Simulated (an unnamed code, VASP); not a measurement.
**One calculation of Ir, two programs**

The input INCAR:

```
PREC = Accurate
ENCUT = 520
EDIFF = 1E-7
ISMEAR = 0
SIGMA = 0.15
LREAL = F
LASPH = T
NELM = 100
ALGO = Normal
ISIF = 2
LWAVE = F
LCHARG = F
GGA = CA
NBANDS = 10
```

File KPOINTS:

```
regular mesh
0
Gamma
  22 22 22
```

The input POSCAR:

```
Ir
1.0
    0.0000000000      2.2036365489      1.3865281165
    2.2036365489      0.0000000000      1.3865281165
    2.2036365489      2.2036365489      0.0000000000
Ir
1
Direct
    0.0000000000      0.0000000000      0.0000000000
```

Input for the unnamed code:

```yaml
crystal:
  lattice:
    - [0.0, 2.2036365489, 1.3865281165]
    - [2.2036365489, 0.0, 1.3865281165]
    - [2.2036365489, 2.2036365489, 0.0]
  atoms:
    - { symbol: Ir, position: [0.0, 0.0, 0.0] }
basis:
  ecutwfc: 420
kpoints:
  mp_grid: { grid: [22, 22, 22] }
hamiltonian:
  xc: lda
  pseudopotentials: { kind: paw, paw: { folder: soft_1 } }
scf:
  occupations: { method: gaussian, width: 0.15 }
output:
  forces: true
  stress: true
  eigenvalues: true
```

Alike in both runs: task single point; functional LDA; k mesh 22 × 22 × 22; occupations gaussian, width 0.15 eV; no spin polarisation.

```csv
,VASP,unnamed code
version,VASP 6.6.1,unnamed code
potentials or method,"VASP PAW LDA potentials, release 64 (Ir), cutoff 520 eV","scalar-relativistic, plane waves, PAW"
valence electrons in the cell,9,17
```

The unnamed code gave:

```
gap on the k mesh at the Fermi level (eV)                     : none
pressure (GPa)                                                : 23.3
traceless stress, the component that is largest in VASP (GPa) : -26.45
```

**Question.** Which values does VASP return?

**Answer.** gap on the k mesh at the Fermi level (eV): none; pressure (GPa): 26.3; traceless stress, the component that is largest in VASP (GPa): -25.96.

LDA's correlation is that of Perdew and Zunger in VASP and of Perdew and Wang (1992) in the unnamed code. A gap of «none» marks a metal or a gap that the smearing closes. VASP's potentials hold 9 valence electrons a cell and the unnamed code's 17, so a difference there can come from the potentials and not from the codes.

Spin-orbit coupling is off throughout.

Time and hardware:

- unnamed code: 8.1 s of wall time on 1 thread of an Intel Xeon Platinum 8223CL (Skylake/Cascade Lake), started by `dft run input.yaml --threads 1 --pin off --max-ram 2048MiB --backend cpu --events-out ev --progress --plain --runs-dir out`.

Each run was timed once on a host shared with other jobs, which can slow it. A time includes anything else that the run computed. The unnamed code was a development build.
